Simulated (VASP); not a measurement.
Ac2Si, 3 atoms in the cell. The structure is cubic, space group Fm-3m (No. 225). Conventional cell: a = 7.431 Å, b = 7.431 Å, c = 7.431 Å, α = 90.00°, β = 90.00°, γ = 90.00°. Within 4.2 Å of Ac (site symmetry -43m) lie 4 Si at 3.22 Å and 6 Ac at 3.72 Å. Si (site symmetry m-3m) has 8 Ac at 3.22 Å within 4.2 Å. 

```yaml
Program: VASP 6.6.1
Task: single point
Functional: PBEsol
Potentials_or_basis: VASP PAW PBE potentials, release 64 (Ac, Si)
Cutoff: 520 eV
k_mesh: 8 × 8 × 8
Occupations: gaussian, width 0.05 eV
Spin: no spin polarisation
Dipole_correction: no
Further_INCAR_settings: ALGO = Normal; EDIFF = 1e-06; NBANDS = 20
```

Potentials or basis: VASP PAW PBE potentials, release 64 (Ac, Si).

Launch:

```sh
$ cat potpaw_PBE.64/Ac/POTCAR potpaw_PBE.64/Si/POTCAR > POTCAR
$ mpirun -np 1 vasp_std > vasp.out
```

Hardware: 1 thread of Intel(R) Xeon(R) Platinum 8375C CPU @ 2.90GHz (Ice Lake), with other jobs on the host.

Question: Estimate the wall time of this run.

Answer: It took 100 s on 1 thread of Intel(R) Xeon(R) Platinum 8375C CPU @ 2.90GHz (Ice Lake) (shared host), peak memory 0.27 GiB. Counts: scf iterations 13, k points 29.
